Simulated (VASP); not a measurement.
# H3CCl in VASP: single point with PBE+D3(BJ)

Aim: the single point of H3CCl with PBE+D3(BJ).

Everything below comes from runs of VASP 6.6.1. Logs are shortened: lines on timing, memory, paths and dates and some standing lists are left out, and cuts for length are marked.

**1. The cell of the first run**

The cell holds a disordered packing, 40 atoms: a = 8.382 Å, b = 8.382 Å, c = 8.382 Å, α = 90.00°, β = 90.00°, γ = 90.00°.

**2. Single point, PBE+D3(BJ)**

Contents of INCAR:

```
SYSTEM = H3CCl
PREC = Accurate
ENCUT = 520
EDIFF = 1E-6
ISMEAR = -1
SIGMA = 0.05
LREAL = Auto
LASPH = .True.
NELM = 120
ALGO = Normal
ISIF = 2
LWAVE = .False.
LCHARG = .False.
GGA = PE
IVDW = 12
NBANDS = 82
GGA_COMPAT = .False.
```

Contents of KPOINTS:

```
regular mesh
0
Gamma
  1 1 1
  0 0 0
```

Contents of POSCAR:

```
H3CCl
1.0
    8.3815160000      0.0000000000      0.0000000000
    0.0000000000      8.3815160000      0.0000000000
    0.0000000000      0.0000000000      8.3815160000
C Cl H
8 8 24
Direct
    0.2014074781      0.9084275446      0.7084756505
    0.7021999361      0.5373013665      0.0802599434
    0.3223163924      0.4152590057      0.5701474530
    0.2218691702      0.3362995429      0.1952391429
    0.8809981392      0.2175024184      0.7287822394
    0.7823644314      0.6769300446      0.5130694734
    0.5872326677      0.0883849652      0.2870841027
    0.2103438089      0.9035119661      0.2404815549
    0.3653873595      0.9824952908      0.8626363059
    0.4946479849      0.5927328660      0.1465128743
    0.3465721476      0.4681969228      0.7868147003
    0.0050587507      0.3184507433      0.2627806235
    0.7558417833      0.0813098728      0.8648674058
    0.8078252192      0.5753255139      0.6958645667
    0.4989431506      0.1064365921      0.4786604237
    0.2054759545      0.7253341758      0.3348916831
    0.2352915630      0.9366682591      0.5850612228
    0.1849068832      0.7841898769      0.7206094936
    0.0917972357      0.9858121132      0.7281260335
    0.7765659578      0.4755702906      0.1664376707
    0.7096568210      0.4487851601     -0.0131599105
    0.7388878098      0.6455156800      0.0165244569
    0.4018843369      0.4829078654      0.4911999214
    0.3079037253      0.2984066367      0.5609963639
    0.2016938225      0.4574709396      0.5321233056
    0.3103257215      0.3528359309      0.2801163894
    0.2416269324      0.2161064896      0.1509154191
    0.2321417748      0.4476039895      0.1373498541
    0.9959534767      0.1599352671      0.7179727391
    0.8173581008      0.2221793766      0.6081000144
    0.8916644674      0.3261462485      0.7929472425
    0.6853772038      0.6067518096      0.4617541743
    0.7868862864      0.8113687309      0.5215762876
    0.8736247715      0.6319501150      0.4365200758
    0.7157655011      0.0678636180      0.2835047979
    0.5266231073     -0.0048320614      0.2116681517
    0.5661386317      0.1963845204      0.2224179969
    0.3033938013      0.9110165750      0.1616533334
    0.0784702911      0.9185092530      0.1997132738
    0.2091507073      1.0018473985      0.3200256374
```

Potentials or basis: VASP PAW PBE potentials, release 64 (C, Cl, H).

Run with:

```
> cat potpaw_PBE.64/C/POTCAR potpaw_PBE.64/Cl/POTCAR potpaw_PBE.64/H/POTCAR > POTCAR
> mpirun -np 1 vasp_gam > vasp.out
```

OUTCAR:

```text
SYSTEM = H3CCl
   PREC = Accurate
   ENCUT = 520
   EDIFF = 1E-6
   ISMEAR = -1
   LREAL = Auto
   LASPH = .True.
   NELM = 120
   ISIF = 2
   GGA = PE
   IVDW = 12
 IVDW          = 12

 ion  position               nearest neighbor table
   1  0.201  0.908  0.708-  18 1.06  17 1.10  19 1.14   9 1.99
   2  0.702  0.537  0.080-  21 1.08  20 1.09  22 1.10  10 1.88
   3  0.322  0.415  0.570-  24 0.99  23 1.10  25 1.12  11 1.88
   4  0.222  0.336  0.195-  26 1.04  28 1.06  27 1.09  12 1.91
   5  0.881  0.218  0.729-  31 1.06  29 1.08  30 1.14  13 1.92
   6  0.782  0.677  0.513-  34 1.07  32 1.09  33 1.13  14 1.77
   7  0.587  0.088  0.287-  37 1.07  35 1.09  36 1.13  15 1.77
   8  0.210  0.904  0.240-  38 1.02  40 1.06  39 1.16  16 1.69
   9  0.365  0.982  0.863-   1 1.99
  10  0.495  0.593  0.147-   2 1.88
  11  0.347  0.468  0.787-   3 1.88
  12  0.005  0.318  0.263-   4 1.91
  13  0.756  0.081  0.865-   5 1.92
  14  0.808  0.575  0.696-   6 1.77
[... 24 lines left out ...]
  39  0.078  0.919  0.200-   8 1.16
  40  0.209  0.002  0.320-   8 1.06

  LATTYP: Found a simple cubic cell.
 ALAT       =     8.3815160000

  Lattice vectors:

 A1 = (   8.3815160000,   0.0000000000,   0.0000000000)
 A2 = (   0.0000000000,   8.3815160000,   0.0000000000)
 A3 = (   0.0000000000,   0.0000000000,   8.3815160000)

Analysis of symmetry for initial positions (statically):
=====================================================================
 Subroutine PRICEL returns:
 Original cell was already a primitive cell.

 Routine SETGRP: Setting up the symmetry group for a
 simple cubic supercell.

 Subroutine GETGRP returns: Found  1 space group operations
 (whereof  1 operations were pure point group operations)
 out of a pool of 48 trial point group operations.

The static configuration has the point symmetry C_1 .

Analysis of symmetry for dynamics (positions and initial velocities):
=====================================================================
 Subroutine PRICEL returns:
 Original cell was already a primitive cell.

 Routine SETGRP: Setting up the symmetry group for a
 simple cubic supercell.

 Subroutine GETGRP returns: Found  1 space group operations
 (whereof  1 operations were pure point group operations)
 out of a pool of 48 trial point group operations.

The dynamic configuration has the point symmetry C_1 .

 Subroutine INISYM returns: Found  1 space group operations
 (whereof  1 operations are pure point group operations),
 and found     1 'primitive' translations

----------------------------------------------------------------------------------------

                                     Primitive cell

  volume of cell :     588.7999

  direct lattice vectors                    reciprocal lattice vectors
     8.381516000  0.000000000  0.000000000     0.119310158  0.000000000  0.000000000
     0.000000000  8.381516000  0.000000000     0.000000000  0.119310158  0.000000000
     0.000000000  0.000000000  8.381516000     0.000000000  0.000000000  0.119310158

  length of vectors
     8.381516000  8.381516000  8.381516000     0.119310158  0.119310158  0.119310158

  position of ions in fractional coordinates (direct lattice)
     0.201407478  0.908427545  0.708475650
     0.702199936  0.537301367  0.080259943
     0.322316392  0.415259006  0.570147453
     0.221869170  0.336299543  0.195239143
     0.880998139  0.217502418  0.728782239
     0.782364431  0.676930045  0.513069473
[... 32 lines left out ...]
     0.078470291  0.918509253  0.199713274
     0.209150707  0.001847398  0.320025637

  ion indices of the primitive-cell ions
   primitive index   ion index
                 1           1
                 2           2
                 3           3
                 4           4
                 5           5
                 6           6
[... 32 lines left out ...]
                39          39
                40          40

----------------------------------------------------------------------------------------

 KPOINTS: regular mesh

Automatic generation of k-mesh.
 Grid dimensions read from file:
 generate k-points for:    1    1    1

 Generating k-lattice:

  Cartesian coordinates                     Fractional coordinates (reciprocal lattice)
     0.119310158  0.000000000  0.000000000     1.000000000  0.000000000  0.000000000
     0.000000000  0.119310158  0.000000000     0.000000000  1.000000000  0.000000000
     0.000000000  0.000000000  0.119310158     0.000000000  0.000000000  1.000000000

  Length of vectors
     0.119310158  0.119310158  0.119310158

  Shift w.r.t. Gamma in fractional coordinates (k-lattice)
     0.000000000  0.000000000  0.000000000

 Subroutine IBZKPT returns following result:
 ===========================================

 Found      1 irreducible k-points:

 Following reciprocal coordinates:
            Coordinates               Weight
  0.000000  0.000000  0.000000      1.000000
   k-points           NKPTS =      1   k-points in BZ     NKDIM =      1   number of bands    NBANDS=     82
   number of dos      NEDOS =    301   number of ions     NIONS =     40
   total plane-waves  NPLWV = 262144
   dimension x,y,z NGX =    64 NGY =   64 NGZ =   64
   dimension x,y,z NGXF=   128 NGYF=  128 NGZF=  128
   ions per type =               8   8  24
   NGX,Y,Z   is equivalent  to a cutoff of  12.69, 12.69, 12.69 a.u.
   NGXF,Y,Z  is equivalent  to a cutoff of  25.39, 25.39, 25.39 a.u.
 SYSTEM =  H3CCl
   PREC   = accura    normal or accurate (medium, high low for compatibility)
   ISTART =      0    job   : 0-new  1-cont  2-samecut
   ICHARG =      2    charge: 1-file 2-atom 10-const
   ISPIN  =      1    spin polarized calculation?
   LNONCOLLINEAR =      F non collinear calculations
   LSORBIT =      F    spin-orbit coupling
   LASPH  =      T    aspherical Exc in radial PAW
   ENCUT  =  520.0 eV  38.22 Ry    6.18 a.u.  15.58 15.58 15.58*2*pi/ulx,y,z
   NELM   =    120;   NELMIN=  2; NELMDL= -5     # of ELM steps
   EDIFF  = 0.1E-05   stopping-criterion for ELM
   LREAL  =      T    real-space projection
   EDIFFG = 0.1E-04   stopping-criterion for IOM
   NSW    =      0    number of steps for IOM
   IBRION =     -1    ionic relax: 0-MD 1-quasi-New 2-CG
   NFREE  =      0    steps in history (QN), initial steepest desc. (CG)
   ISIF   =      2    stress and relaxation
   ISYM   =      2    0-nonsym 1-usesym 2-fastsym
   POTIM  = 0.5000    time-step for ionic-motion
   TEBEG  =    0.0;   TEEND  =   0.0 temperature during run
   PSTRESS=    0.0 pullay stress
   NELECT =     112.0000    total number of electrons
   NUPDOWN=      -1.0000    fix difference up-down
   EMIN   =  10.00;   EMAX   =-10.00  energy-range for DOS
   EFERMI =   0.00;   METHOD = LEGACY
   ISMEAR =    -1;   SIGMA  =   0.05  broadening in eV -4-tet -1-fermi 0-gaus
   EFERMI_NEDOS =   21; number of points for ismear=-14 and -15
   IALGO  =     38    algorithm
   IMIX   =      4    mixing-type and parameters
     AMIX     =   0.40;   BMIX     =  1.00
     AMIX_MAG =   1.60;   BMIX_MAG =  1.00
  volume/ion in A,a.u.               =      14.72        99.34
  Fermi-wavevector in a.u.,A,eV,Ry     =   0.941510  1.779196 12.060763  0.886441
  Thomas-Fermi vector in A             =   2.069028
   LORBIT       =      0    0 simple, 1 ext, 2 COOP (PROOUT), +10 PAW based schemes
   GGA     = PE    functional components
   LHFCALC =     F    Hartree Fock is set to
   AEXX    =    0.0000 exact exchange contribution
   IVDW    =    12    specifies the selected vdW correction
   LEPSILON=     F    determine dielectric tensor
   LRPA    =     F    only Hartree local field effects (RPA)
 non-spin polarized calculation
  energy-cutoff  :      520.00
  volume of cell :      588.80
 maximum number of plane-waves:      7896
 NGX is ok and might be reduce to    64

 number of electron     112.0000000 magnetization

 Free energy of the ion-electron system (eV)
  ---------------------------------------------------
  ext. energy  EPLUGINS =         0.00000000
  ---------------------------------------------------
  free energy    TOTEN  =      -175.89886413 eV

  energy without entropy =     -175.89886413  energy(sigma->0) =     -175.89886413

 E-fermi :  -1.3125     XC(G=0):  -6.7024

 val. band max:       -2.5735257562   @ k =   0.0000   0.0000   0.0000
 cond. band min:       1.9893722095   @ k =   0.0000   0.0000   0.0000
 fundamental gap:      4.5628979657
 Fermi energy:        -1.3125143360

 k-point     1 :       0.0000    0.0000    0.0000
  band No.  band energies     occupation
      1     -18.1392      2.00000
      2     -17.5452      2.00000
      3     -17.4017      2.00000
      4     -17.0272      2.00000
      5     -16.8312      2.00000
      6     -16.5062      2.00000
[... 60 lines left out ...]
     67       4.7272      0.00000
     68       4.8660      0.00000
 [bands above 68 left out]

------------------------ aborting loop because EDIFF is reached ----------------------------------------

 Edisp (eV)   -2.19464

 E8    (eV) :    -0.5816

  FORCE on cell =-STRESS in cart. coord.  units (eV):
  Direction    XX          YY          ZZ          XY          YZ          ZX
  --------------------------------------------------------------------------------------
  -------------------------------------------------------------------------------------
  Total      -5.83089     8.95597     0.98721    -1.79142    -2.10135    -1.18160
  in kB     -15.86637    24.37001     2.68629    -4.87462    -5.71795    -3.21523
  external pressure =        3.73 kB  Pullay stress =        0.00 kB

 VOLUME and BASIS-vectors are now :
 -----------------------------------------------------------------------------
  energy-cutoff  :      520.00
  volume of cell :      588.80
      direct lattice vectors                 reciprocal lattice vectors
     8.381516000  0.000000000  0.000000000     0.119310158  0.000000000  0.000000000
     0.000000000  8.381516000  0.000000000     0.000000000  0.119310158  0.000000000
     0.000000000  0.000000000  8.381516000     0.000000000  0.000000000  0.119310158

 POSITION                                       TOTAL-FORCE (eV/Angst)
 -----------------------------------------------------------------------------------
      1.68810      7.61400      5.93810         0.105620      2.863764      0.589595
      5.88550      4.50340      0.67270        -0.947761      0.527758     -0.828026
      2.70150      3.48050      4.77870        -1.641652      5.278982      1.113325
      1.85960      2.81870      1.63640        -2.320053     -1.368227      0.139829
      7.38410      1.82300      6.10830        -1.638788     -1.991113     -0.519612
      6.55740      5.67370      4.30030        -0.042407     -0.265369     -0.301365
[... 32 lines left out ...]
      0.65770      7.69850      1.67390         1.923313     -0.126240     -0.785979
      1.75300      0.01548      2.68230         0.715932      0.860349      1.316032
 -----------------------------------------------------------------------------------
    total drift:                               -0.014303     -0.024452      0.013945

  FREE ENERGIE OF THE ION-ELECTRON SYSTEM (eV)
  ---------------------------------------------------
  free  energy   TOTEN  =      -178.0935026234 eV

  energy  without entropy=     -178.0935026233  energy(sigma->0) =     -178.09350262
```

Run time: 74 s. Hardware: 1 thread of Intel Xeon 8481C, shared host; peak memory 0.54 GiB.

Results:

| Item | Value |
| --- | --- |
| Free energy | -178.0935 eV |
| Pressure | 0.4 GPa |
| Largest force | 5.639 eV/Å |
| Band gap on the k mesh | 4.56 eV |
| Dispersion energy per atom | -0.055 eV |

Forces in eV/Å, atoms in the order of the input:
```
C    0.106  2.864  0.590
C   -0.948  0.528 -0.828
C   -1.642  5.279  1.113
C   -2.320 -1.368  0.140
C   -1.639 -1.991 -0.520
C   -0.042 -0.265 -0.301
C   -0.558 -0.884 -1.180
C   -4.786  1.092  0.285
Cl  -1.772 -0.747 -1.941
Cl   1.869 -0.781 -0.313
Cl  -0.052 -0.296 -1.640
Cl   1.652  0.151  0.158
Cl   1.041  0.893 -1.062
Cl   0.240  0.686  0.607
Cl   0.779 -0.611 -0.252
Cl   0.170 -1.921  1.295
H    0.778 -0.002  0.367
H   -0.100 -1.238  0.610
H    1.018 -1.152  0.478
H    0.034  0.957  1.021
H   -1.225 -0.565 -0.672
H    0.572  0.059  0.824
H    0.559 -0.528  0.498
H    0.459 -4.305 -0.206
H    0.295  0.268  0.584
H    0.826  0.036  2.692
H    0.074  0.339 -1.203
H   -0.410  0.541 -1.848
H    0.245 -0.068 -0.033
H    0.553  0.157  1.504
H   -0.059  0.755  0.251
H   -1.021  1.216 -0.119
H   -0.632 -1.217  0.012
H    1.364  0.199 -0.457
H    0.103 -0.162  0.573
H    0.441  0.288  0.864
H   -0.105  0.964 -0.270
H    1.492  0.096 -2.152
H    1.923 -0.126 -0.786
H    0.716  0.860  1.316
```

Levels at points of the mesh, in eV from the valence-band top:
| k point | band 53 | band 54 | band 55 | band 56 | band 57 | band 58 | band 59 | band 60 |
| --- | --- | --- | --- | --- | --- | --- | --- | --- |
| (0.00, 0.00, 0.00) | -0.22 | -0.13 | -0.06 | 0.00 | 4.56 | 4.90 | 5.30 | 5.37 |

Caveat: the k points lie up to 0.75 Å⁻¹ apart.
